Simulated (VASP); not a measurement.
The system is Al3GaAs4.

```xyz
8
Lattice="3.8459 0.0000 0.0000 0.0000 3.8459 0.0000 0.0000 0.0000 10.8777" Properties=species:S:1:pos:R:3 pbc="T T T"
Al    1.9229    1.9229    2.7194
Al    0.0000    0.0000    5.4389
Al    1.9229    1.9229    8.1583
Ga    0.0000    0.0000    0.0000
As    1.9229    0.0000    4.0792
As    0.0000    1.9229    6.7986
As    1.9229    0.0000    9.5180
As    0.0000    1.9229    1.3597
```

```yaml
Program: VASP 6.6.1
Task: relaxation of cell and atoms
Functional: PBE
Potentials_or_basis: VASP PAW PBE potentials, release 64 (Al, Ga_d, As)
Cutoff: 600 eV
k_mesh: 4 × 4 × 2
Occupations: gaussian, width 0.1 eV
Spin: no spin polarisation
```

At the start: pressure 15.1 GPa; volume 20.11 Å³/atom.

Question: How do energy, volume and symmetry change on relaxing?

Answer: Over 5 steps the energy falls by 144.4 meV/atom and the volume is 23.63 Å³/atom (+17.5 %); space group P-4m2 (No. 115, to 0.1 Å) before and after.

Step by step:
```tsv
step	energy change (eV)	largest force (eV/Å)	pressure (GPa)	volume (Å³)
1	0.0000	0.1206	15.09	160.89
2	-0.7872	0.0705	-5.31	209.13
3	-1.1517	0.0701	-0.01	189.08
4	-1.1537	0.0372	-0.01	189.06
5	-1.1550	0.0398	0.00	189.02
```

Final structure:
```
Al Ga As
1.0
     4.07843    0.00000    0.00000
     0.00000    4.07843    0.00000
     0.00000    0.00000   11.36402
Al Ga As
3 1 4
Direct
  0.50000 0.50000 0.24990
  0.00000 0.00000 0.50000
  0.50000 0.50000 0.75010
  0.00000 0.00000 0.00000
  0.50000 0.00000 0.37491
  0.00000 0.50000 0.62509
  0.50000 0.00000 0.87395
  0.00000 0.50000 0.12605
```

Caveat: the volume moved by over 15 % at a fixed basis, so the end points are rough.

Time and hardware: the PBE cell relaxation behind this (8 atoms in its input) took 2.1 min of wall time on one MPI rank of AMD EPYC 9R45 (Zen 5). The command was `mpirun -np 1 vasp_std > vasp.out`. The host was shared with other jobs.
